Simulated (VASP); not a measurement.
A run of VASP 6.6.1 is set up as follows.

INCAR

```
SYSTEM = Cd49Se47
PREC     = Accurate       ! precision mode
ENCUT    = 400            ! plane-wave cutoff, eV
EDIFF    = 1E-6           ! SCF threshold, eV
ISMEAR   = -1             ! smearing method
SIGMA    = 0.05           ! smearing width, eV
LREAL    = Auto         
LASPH    = .True.         ! aspherical terms in the spheres
NELM     = 120            ! most SCF steps
ALGO     = Normal         ! electronic algorithm
ISIF     = 2              ! what is computed and relaxed
LWAVE    = .False.        ! write WAVECAR
LCHARG   = .False.        ! write CHGCAR
GGA      = PS             ! functional
NBANDS   = 489            ! bands
NELECT   = 872.0        
ISYM     = -1           
GGA_COMPAT= .False.      
KPAR     = 1
```

The input KPOINTS:

```
explicit points
1
Reciprocal
  0.25000000   0.25000000   0.25000000 1
```

The input POSCAR:

```
Cd49Se47
1.0
   12.9066740000      0.0000000000      0.0000000000
    0.0000000000     14.9033430000      0.0000000000
    0.0000000000      0.0000000000     14.0415350000
Cd Se
49 47
Direct
    0.9995200000      0.1677480000      0.0008990000
    0.0010690000      0.1681690000      0.5014350000
    0.3327550000      0.1670090000      0.0038470000
    0.3352900000      0.1677420000      0.4994760000
    0.1666700000      0.4194140000      0.9992830000
    0.1788330000      0.4151980000      0.4996290000
    0.0007170000      0.6664720000      0.9978860000
    0.0073530000      0.6659420000      0.5009330000
    0.6658340000      0.1658930000      0.0031360000
    0.6731180000      0.1555190000      0.5048230000
    0.4985270000      0.4215540000      0.0095300000
    0.5254500000      0.3988850000      0.5152510000
    0.3280630000      0.6694590000      0.9882920000
    0.3488490000      0.6706180000      0.4356990000
    0.1673310000      0.9164300000      0.9944590000
    0.1611580000      0.9201170000      0.5008590000
    0.8343640000      0.4167320000      0.0050290000
    0.8396020000      0.4160500000      0.5010750000
    0.6595250000      0.6656680000      0.0035630000
    0.6815760000      0.6612550000      0.5168090000
    0.4970290000      0.9160070000      0.9982500000
    0.5049060000      0.9141930000      0.4986540000
    0.8328640000      0.9167870000      0.0036680000
    0.8324780000      0.9108160000      0.4993360000
    0.1626700000      0.0894290000      0.2503860000
    0.1677940000      0.0811210000      0.7501550000
    0.9983170000      0.3370990000      0.2528980000
    0.0027320000      0.3339030000      0.7504950000
    0.4981650000      0.0838440000      0.2519140000
    0.4996710000      0.0813110000      0.7515110000
    0.3362460000      0.3385890000      0.2531490000
    0.3325430000      0.3292350000      0.7562780000
    0.1520550000      0.5838740000      0.2485510000
    0.1804160000      0.5863380000      0.7371040000
    0.9972580000      0.8352590000      0.2481010000
    0.0007670000      0.8312750000      0.7492700000
    0.8287320000      0.0864330000      0.2517930000
    0.8351320000      0.0815890000      0.7518690000
    0.6583810000      0.3396430000      0.2520660000
    0.6719860000      0.3309170000      0.7601700000
    0.4586240000      0.6075610000      0.2632010000
    0.4954690000      0.5825770000      0.7435550000
    0.3251740000      0.8448310000      0.2458700000
    0.3369730000      0.8224620000      0.7359960000
    0.8193550000      0.5871520000      0.2502170000
    0.8388830000      0.5804050000      0.7569030000
    0.6627240000      0.8300930000      0.2510880000
    0.6682990000      0.8345430000      0.7546110000
    0.5225460000      0.5639000000      0.4448090000
    0.9948740000      0.1708040000      0.1885920000
    0.0011440000      0.1662210000      0.6896000000
    0.3324660000      0.1707540000      0.1914560000
    0.3339600000      0.1646370000      0.6882950000
    0.1658500000      0.4176960000      0.1874110000
    0.1706170000      0.4151460000      0.6878190000
    0.9872510000      0.6687670000      0.1856610000
    0.0033820000      0.6641980000      0.6884170000
    0.6625000000      0.1711840000      0.1906220000
    0.6678760000      0.1651470000      0.6923260000
    0.4960300000      0.4346950000      0.1979320000
    0.5027290000      0.4095820000      0.7006030000
    0.3037140000      0.6814550000      0.1727990000
    0.3416310000      0.6630390000      0.6558590000
    0.1581460000      0.9246830000      0.1824450000
    0.1682920000      0.9141120000      0.6879110000
    0.8299110000      0.4189670000      0.1922900000
    0.8346180000      0.4155680000      0.6899710000
    0.6461470000      0.6634850000      0.1923070000
    0.6714140000      0.6658760000      0.7014510000
    0.4983390000      0.9182040000      0.1862850000
    0.5029800000      0.9153470000      0.6868080000
    0.8277150000      0.9184220000      0.1909830000
    0.8344440000      0.9154080000      0.6878670000
    0.1673890000      0.0859360000      0.4378900000
    0.1663660000      0.0850760000      0.9380290000
    0.0084110000      0.3346830000      0.4402180000
    0.9997030000      0.3345440000      0.9386750000
    0.5024790000      0.0817110000      0.4396490000
    0.4987900000      0.0838210000      0.9393310000
    0.3474400000      0.3346150000      0.4409720000
    0.3344570000      0.3342570000      0.9439780000
    0.1703080000      0.5820430000      0.4348670000
    0.1636290000      0.5830660000      0.9269950000
    0.0007740000      0.8310370000      0.4360480000
    0.9981840000      0.8336740000      0.9372650000
    0.8398110000      0.0772970000      0.4388440000
    0.8327160000      0.0832130000      0.9399860000
    0.6846060000      0.3187920000      0.4374810000
    0.6651170000      0.3345700000      0.9472500000
    0.4953250000      0.5838850000      0.9335810000
    0.3305690000      0.8452610000      0.4333210000
    0.3327360000      0.8354870000      0.9256900000
    0.8417150000      0.5819260000      0.4376430000
    0.8299120000      0.5836940000      0.9440170000
    0.6673080000      0.8244970000      0.4395550000
    0.6660150000      0.8330200000      0.9421920000
```

Potentials or basis: VASP PAW PBE potentials, release 64 (Cd, Se).

Launch:

```bash
$ cat potpaw_PBE.64/Cd/POTCAR potpaw_PBE.64/Se/POTCAR > POTCAR
$ mpirun -np 4 vasp_std > vasp.out
```

(1) What does it give for the largest force?

## Answers

(1) 0.032 eV/Å.

Caveat: the cell carries a net charge on a neutralising background, which shifts energy and pressure; the PAW data sets were made with another functional, which shifts forces and pressure a little.

Timing: the PBEsol single point behind this (96 atoms in its input) needed 9.1 min (wall time) on 4 MPI ranks of Intel Xeon Platinum 8259CL (Skylake/Cascade Lake). The host was shared with other jobs.
